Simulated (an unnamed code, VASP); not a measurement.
One calculation of SnGe2, two programs

The input INCAR:

```
ALGO = Normal
EDIFF = 1E-6
ENCUT = 500
GGA = PE
GGA_COMPAT = F
ISIF = 2
ISMEAR = 0
LASPH = T
LCHARG = T
LELF = T
LREAL = F
LVHAR = T
LWAVE = F
NBANDS = 28
NELM = 120
PREC = Accurate
SIGMA = 0.1
```

Contents of KPOINTS:

```
k-points
0
Gamma
  6 6 4
```

POSCAR

```
SnGe2
1.0
    4.0060778458      0.0000000000      0.0000000000
   -2.0030389229      3.4693651840      0.0000000000
    0.0000000000      0.0000000000      5.0058305482
Sn Ge
1 2
Direct
    0.0000000000      0.0000000000      0.0000000000
    0.3333333333      0.6666666667      0.3814702270
    0.6666666667      0.3333333333      0.6185297730
```

Input for the unnamed code:

```yaml
crystal:
  lattice:
    - [4.0060778458, 0.0, 0.0]
    - [-2.0030389229, 3.469365184, 0.0]
    - [0.0, 0.0, 5.0058305482]
  atoms:
    - { symbol: Sn, position: [0.0, 0.0, 0.0] }
    - { symbol: Ge, position: [0.3333333333, 0.6666666667, 0.381470227] }
    - { symbol: Ge, position: [0.6666666667, 0.3333333333, 0.618529773] }
basis:
  ecutwfc: 420
kpoints:
  mp_grid: { grid: [6, 6, 4] }
hamiltonian:
  xc: pbe
scf:
  occupations: { method: gaussian, width: 0.1 }
  lower_state_search: "off"
output:
  forces: true
  stress: true
  eigenvalues: true
```

Alike in both runs: task single point; functional PBE; k mesh 6 × 6 × 4; occupations gaussian, width 0.1 eV; no spin polarisation.

|  | VASP | unnamed code |
| --- | --- | --- |
| version | VASP 6.6.1 | unnamed code |
| potentials or method | VASP PAW PBE potentials, release 64 (Sn_d, Ge_d) | scalar-relativistic, plane waves, PAW |
| plane-wave cutoff (eV) | 500 | 420 |
| valence electrons in the cell | 42 | 42 |

```csv
,VASP,unnamed code,unnamed code less VASP
gap on the k mesh at the Fermi level (eV),none,none,-
pressure (GPa),-0.2,-0.1,+0.04
"traceless stress, the component that is largest in VASP (GPa)",-0.30,-0.30,+0.001
rms of the force components (eV/Å),0.022,0.023,+0.0006
```

Atom by atom the forces differ by 0.001 eV/Å (rms over components). A gap of «none» marks a metal or a gap that the smearing closes.

Run times:

- unnamed code: 6.3 s of wall time on 1 thread of an Intel Xeon at 2.5 GHz (Skylake/Cascade Lake), started by `dft run input.yaml --threads 1 --pin off --max-ram 2560MiB --backend cpu --events-out ev --progress --plain --runs-dir out`.

Each run was timed once on a shared host, so it is rough. A time includes anything else that the run computed. The unnamed code was a development build. These times show the scale of the cost.
